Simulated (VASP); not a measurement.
CoSn3: single point with r2SCAN

The system is CoSn3.

```xyz
4
Lattice="4.4046 0.0000 0.0000 0.0000 4.4046 0.0000 0.0000 0.0000 4.4046" Properties=species:S:1:pos:R:3 pbc="T T T"
Sn    0.0000    2.2023    2.2023
Sn    2.2023    0.0000    2.2023
Sn    2.2023    2.2023    0.0000
Co    0.0000    0.0000    0.0000
```

| Quantity | Value |
| --- | --- |
| Program | VASP 6.6.1 |
| Task | single point |
| Functional | r2SCAN |
| Potentials or basis | VASP PAW PBE potentials, release 64 (Sn_d, Co) |
| Cutoff | 520 eV |
| k mesh | 10 × 10 × 10 |
| Occupations | gaussian, width 0.1 eV |
| Spin | no spin polarisation |
| Dipole correction | no |
| Further INCAR settings | ALGO = Normal; EDIFF = 1e-06; NBANDS = 34 |

```
Pressure               : 0.0 GPa
Band gap on the k mesh : zero (an odd number of electrons rules out a gap without spin polarisation)
```

Levels at points of the mesh, in eV from the Fermi level:
```csv
k point,band 22,band 23,band 24,band 25,band 26,band 27,band 28,band 29
"(0.00, 0.00, 0.00)",-0.68,-0.68,-0.68,-0.17,-0.17,0.36,3.32,3.32
"(0.50, 0.00, 0.00)",-0.79,-0.66,-0.41,-0.41,0.25,0.25,0.60,0.83
"(0.50, 0.50, 0.00)",-0.78,-0.66,-0.63,0.10,0.53,1.47,1.47,2.04
"(0.50, 0.50, 0.50)",-4.55,-0.99,-0.57,-0.57,-0.14,-0.14,-0.14,8.00
```

Run time: 7.2 min on 1 thread of Intel(R) Xeon(R) Platinum 8259CL CPU @ 2.50GHz (Skylake/Cascade Lake), on a shared host, peak memory 0.3 GiB.

Caveat: the PAW data sets were made with another functional, which shifts forces and pressure a little; spin-orbit coupling is left out, which moves the levels of the heavy elements; the run has no spin polarisation. Spin polarisation is off, so any magnetic state and its effect on volume and gap are missing.
